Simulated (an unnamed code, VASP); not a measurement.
**Pd2PtS6 in VASP and in the unnamed code**

```
Pd Pt S
1.0
     3.08566    1.78151    6.28468
    -3.08566    1.78151    6.28468
     0.00000   -3.56302    6.28468
Pd Pt S
2 1 6
Cartesian
  0.0000 0.0000 6.2850
  0.0000 0.0000 12.5690
  0.0000 0.0000 0.0000
  -2.0582 0.0014 7.5202
  1.0279 -1.7832 7.5202
  1.0303 1.7818 7.5202
  2.0582 -0.0014 11.3339
  -1.0303 -1.7818 11.3339
  -1.0279 1.7832 11.3339
```

Alike in both runs: task relaxation of cell and atoms; functional PBE; k mesh 6 × 6 × 6; occupations gaussian, width 0.02 eV; no spin polarisation.

```csv
,VASP,unnamed code
version,VASP 6.6.1,unnamed code
potentials or method,"VASP PAW PBE potentials, release 64 (Pd, Pt, S), cutoff 600 eV","scalar-relativistic, plane waves, PAW"
valence electrons in the cell,66,90
```

The unnamed code gave:

- gap on the k mesh at the Fermi level, each at its own relaxed structure (eV): 1.03
- relaxed volume (Å³/atom): 23.03
- relaxed cell length with the largest relative difference (Å): 7.224

**Question.** Estimate VASP's values.

**Answer.** gap on the k mesh at the Fermi level, each at its own relaxed structure (eV): 1.03; relaxed volume (Å³/atom): 22.98; relaxed cell length with the largest relative difference (Å): 7.220.

VASP's potentials hold 66 valence electrons a cell and the unnamed code's 90, so a difference there can come from the potentials and not from the codes.

Neither program's run includes spin-orbit coupling.

Time and hardware:

|  | VASP | unnamed code |
| --- | --- | --- |
| wall time | not given | 37 s |
| run on | 1 core | 1 thread |
| processor | AMD EPYC 9755 | Intel Xeon 6975P-C (Granite Rapids) |
| launch command | `mpirun -np 1 vasp_std > vasp.out` | `dft run input.yaml --threads 1 --pin off --max-ram 2560MiB --backend cpu --events-out ev --progress --plain --runs-dir out` |

Each run was timed once on a shared host, so it is rough. The unnamed code's time covers its whole relaxation, of 2 steps. The unnamed code was a development build. These times show the scale of the cost.
